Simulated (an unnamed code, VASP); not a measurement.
**Two plane-wave programs on Hf5C3**

```
Hf C
1.0
    -1.81372    2.99097    5.96268
     1.81372   -2.99097    5.96268
     1.81372    2.99097   -5.96268
Hf C
5 3
Cartesian
  0.0000 1.5085 4.1992
  1.8137 1.4825 -1.7635
  1.8137 1.4825 1.7635
  0.0000 1.5085 7.7262
  0.0000 2.9910 0.0000
  1.8137 0.0000 3.6517
  0.0000 2.9910 2.3110
  1.8137 0.0000 0.0000
```

Alike in both runs: functional PBE; k mesh 10 × 10 × 10; occupations gaussian, width 0.1 eV; no spin polarisation.

The unnamed code relaxed the structure, and its values are those at the end. VASP's run is a single point on that final structure, the one shown.

|  | VASP | unnamed code |
| --- | --- | --- |
| version | VASP 6.6.1 | unnamed code |
| potentials or method | VASP PAW PBE potentials, release 64 (Hf_pv, C) | scalar-relativistic, plane waves, PAW |
| plane-wave cutoff (eV) | 520 | 420 |
| valence electrons in the cell | 62 | 142 |

VASP gave:

* gap on the k mesh at the Fermi level (eV): none
* pressure (GPa): -0.6
* rms of the force components (eV/Å): 0.007

**Question.** What did the unnamed code give for the same quantities?

**Answer.** gap on the k mesh at the Fermi level (eV): none; pressure (GPa): 0.0; rms of the force components (eV/Å): 0.000.

A gap of «none» marks a metal or a gap that the smearing closes. The functional is the same, so the differences come from potentials, cutoffs and numerics. VASP's potentials hold 62 valence electrons a cell and the unnamed code's 142, so a difference there can come from the potentials and not from the codes.

Spin-orbit coupling is off throughout.

Run times:

- unnamed code: 8.6 min of wall time on 1 thread of an Intel Xeon 6975P-C (Granite Rapids), started by `dft run input.yaml --threads 1 --pin off --max-ram 2560MiB --backend cpu --events-out ev --progress --plain --runs-dir out`.

Each run was timed once on a shared host, so it is rough. The unnamed code's time covers its whole relaxation, of 6 steps. The unnamed code was a development build. These times show the scale of the cost.
